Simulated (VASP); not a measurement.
The system is TeP2.

```
Te P
1.0
     4.39925    0.00000    0.00000
     0.05264    5.09880    0.00000
     0.06759    0.02791    8.30611
Te P
2 4
Direct
  0.27104 0.99995 0.49317
  0.23015 0.00096 0.99384
  0.54531 0.29759 0.16872
  0.95684 0.30328 0.67099
  0.54271 0.69630 0.16988
  0.95395 0.70192 0.67006
```

* Program: VASP 6.6.1
* Task: relaxation of cell and atoms
* Functional: PBE
* Potentials or basis: VASP PAW PBE potentials, release 64 (Te, P)
* Cutoff: 600 eV
* k mesh: 4 × 4 × 2
* Occupations: gaussian, width 0.1 eV
* Spin: no spin polarisation

At the start: pressure 0.1 GPa; volume 31.05 Å³/atom.

Question: Where does the relaxation end?

Answer: Over 16 steps the energy falls by 2.2 meV/atom and the volume is 32.41 Å³/atom (+4.4 %); space group Pmc2_1 (No. 26, to 0.1 Å) before, P2_1 (No. 4, to 0.1 Å).

Step by step:
| step | energy change (eV) | largest force (eV/Å) | pressure (GPa) | volume (Å³) |
| --- | --- | --- | --- | --- |
| 1 | 0.0000 | 0.0482 | 0.11 | 186.31 |
| 2 | -0.0022 | 0.1007 | 0.20 | 186.88 |
| 3 | -0.0024 | 0.1458 | 0.23 | 187.06 |
| 4 | -0.0036 | 0.1332 | 0.17 | 187.48 |
| 5 | -0.0062 | 0.1318 | 0.00 | 188.75 |
| 6 | -0.0072 | 0.2072 | -0.32 | 191.29 |
| 7 | -0.0075 | 0.1835 | -0.22 | 190.49 |
| 8 | -0.0095 | 0.1359 | -0.12 | 190.85 |
| 9 | -0.0111 | 0.0598 | 0.05 | 191.39 |
| 10 | -0.0112 | 0.0546 | 0.11 | 191.55 |
| 11 | -0.0118 | 0.0553 | 0.07 | 192.04 |
| 12 | -0.0122 | 0.1271 | -0.03 | 193.28 |
| 13 | -0.0124 | 0.1110 | -0.02 | 193.52 |
| 14 | -0.0128 | 0.0671 | 0.02 | 194.16 |
| 15 | -0.0128 | 0.0483 | 0.03 | 194.42 |
| 16 | -0.0129 | 0.0295 | 0.03 | 194.45 |

Final structure:
```xyz
6
Lattice="4.3921 0.0052 -0.0099 0.0586 5.0990 -0.0078 0.0488 0.0157 8.6824" Properties=species:S:1:pos:R:3 pbc="T T T"
Te    1.2417    5.1034    4.3099
Te    1.0882    0.0205    8.6542
P     2.4149    1.5248    1.4426
P     4.2590    1.5682    5.7969
P     2.4260    3.5539    1.4481
P     4.2728    3.5942    5.7846
```

Cost: the PBE cell relaxation behind this (6 atoms in its input) needed 11 min on one MPI rank of AMD EPYC 7R13 (Zen 3). Command: `mpirun -np 1 vasp_std > vasp.out`. The host was shared, so the time is rough.
